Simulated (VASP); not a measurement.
CdSe (v.n2), 12 atoms in the cell. The cell holds a slab with vacuum, 12 atoms: a = 4.382 Å, b = 6.196 Å, c = 24.954 Å, α = 90.00°, β = 90.00°, γ = 90.00°. 

* Program: VASP 6.6.1
* Task: single point
* Functional: PBE
* Potentials or basis: VASP PAW PBE potentials, release 64 (Cd, Se)
* Cutoff: 520 eV
* k mesh: 6 × 4 × 1
* Occupations: gaussian, width 0.03 eV
* Spin: no spin polarisation
* Dipole correction: yes
* Further INCAR settings: ALGO = Normal; EDIFF = 1e-07; NBANDS = 66

Potentials or basis: VASP PAW PBE potentials, release 64 (Cd, Se).

Launch:

```console
$ cat potpaw_PBE.64/Cd/POTCAR potpaw_PBE.64/Se/POTCAR > POTCAR
$ mpirun -np 1 vasp_std > vasp.out
```

Hardware: 1 thread of Intel(R) Xeon(R) Platinum 8375C CPU @ 2.90GHz (Ice Lake), on a shared host.

Q: How long does it take, and how much memory?

A: Run time: 13 min on 1 thread of Intel(R) Xeon(R) Platinum 8375C CPU @ 2.90GHz (Ice Lake), with other jobs on the host, peak memory 0.92 GiB. Counts: scf iterations 24, k points 12.
